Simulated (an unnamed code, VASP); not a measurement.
# ZrSi3O8 in VASP and in the unnamed code

Contents of INCAR:

```
SYSTEM = ZrSi3O8
PREC     = Accurate       ! precision mode
ENCUT    = 600            ! plane-wave cutoff, eV
EDIFF    = 1E-6           ! SCF threshold, eV
ISMEAR   = 0              ! smearing method
SIGMA    = 0.02           ! smearing width, eV
LREAL    = .False.        ! projectors in reciprocal space
LASPH    = .True.         ! aspherical terms in the spheres
NELM     = 80             ! most SCF steps
ALGO     = Normal         ! electronic algorithm
ISIF     = 3              ! what is computed and relaxed
LWAVE    = .False.        ! write WAVECAR
LCHARG   = .False.        ! write CHGCAR
GGA      = PE             ! functional
IBRION   = 2              ! ionic algorithm
NSW      = 100            ! ionic steps
EDIFFG   = -0.01          ! ionic threshold
```

KPOINTS

```
Automatic mesh
0
Gamma
  6 6 4
  0 0 0
```

File POSCAR:

```
ZrSi3O8
1.0
    4.2579414746      0.0000000000      0.0000000000
    0.0000000000      4.2579414746      0.0000000000
    0.0000000000      0.0000000000      8.5059325824
Zr Si O
1 3 8
Direct
    0.5000000000      0.5000000000      0.5000000000
    0.5000000000      0.0000000000      0.0000000000
    0.0000000000      0.5000000000      0.0000000000
    0.0000000000      0.0000000000      0.5000000000
    0.7823868992      0.2176131008      0.3853066191
    0.2176131008      0.7823868992      0.3853066191
    0.7493082796      0.2506917204      0.9106005233
    0.2506917204      0.7493082796      0.9106005233
    0.7823868992      0.7823868992      0.6146933809
    0.2176131008      0.2176131008      0.6146933809
    0.7493082796      0.7493082796      0.0893994767
    0.2506917204      0.2506917204      0.0893994767
```

Input for the unnamed code:

```yaml
crystal:
  lattice:
    - [4.2579414746, 0.0, 0.0]
    - [0.0, 4.2579414746, 0.0]
    - [0.0, 0.0, 8.5059325824]
  atoms:
    - { symbol: Zr, position: [0.5, 0.5, 0.5] }
    - { symbol: Si, position: [0.5, 0.0, 0.0] }
    - { symbol: Si, position: [0.0, 0.5, 0.0] }
    - { symbol: Si, position: [0.0, 0.0, 0.5] }
    - { symbol: O, position: [0.7823868992, 0.2176131008, 0.3853066191] }
    - { symbol: O, position: [0.2176131008, 0.7823868992, 0.3853066191] }
    - { symbol: O, position: [0.7493082796, 0.2506917204, 0.9106005233] }
    - { symbol: O, position: [0.2506917204, 0.7493082796, 0.9106005233] }
    - { symbol: O, position: [0.7823868992, 0.7823868992, 0.6146933809] }
    - { symbol: O, position: [0.2176131008, 0.2176131008, 0.6146933809] }
    - { symbol: O, position: [0.7493082796, 0.7493082796, 0.0893994767] }
    - { symbol: O, position: [0.2506917204, 0.2506917204, 0.0893994767] }
basis:
  ecutwfc: 420
kpoints:
  mp_grid: { grid: [6, 6, 4] }
hamiltonian:
  xc: pbe
scf:
  occupations: { method: gaussian, width: 0.02 }
output:
  forces: true
  stress: true
  eigenvalues: true
  write_density: true
  write_potential: true
  elf: true
  volumetric_format: npy
relax:
  adjacent_minimum: "off"
  f_tol: 0.01
  max_steps: 80
  cell: { stress_tol: 0.05 }
```

Alike in both runs: task relaxation of cell and atoms; functional PBE; k mesh 6 × 6 × 4; occupations gaussian, width 0.02 eV; no spin polarisation.

|  | VASP | unnamed code |
| --- | --- | --- |
| version | VASP 6.6.1 | unnamed code |
| potentials or method | VASP PAW PBE potentials, release 64 (Zr_sv, Si, O) | scalar-relativistic, plane waves, PAW |
| plane-wave cutoff (eV) | 600 | 420 |
| valence electrons in the cell | 72 | 72 |

|  | VASP | unnamed code | unnamed code less VASP |
| --- | --- | --- | --- |
| gap on the k mesh at the Fermi level, each at its own relaxed structure (eV) | 4.12 | 4.15 | +0.030 |
| relaxed volume (Å³/atom) | 12.86 | 13.20 | +0.345 |
| relaxed length of the cell vector where the two differ most in proportion (Å) | 8.504 | 8.764 | +0.2603 |

How long it took:

- unnamed code: 5.1 min of wall time on 1 thread of an Arm Neoverse V1, started by `dft run input.yaml --threads 1 --pin off --max-ram 2560MiB --backend cpu --events-out ev --progress --plain --runs-dir out`.

Each run was timed once on a host shared with other jobs, which can slow it. The unnamed code's time covers its whole relaxation, of 12 steps. The unnamed code was a development build.
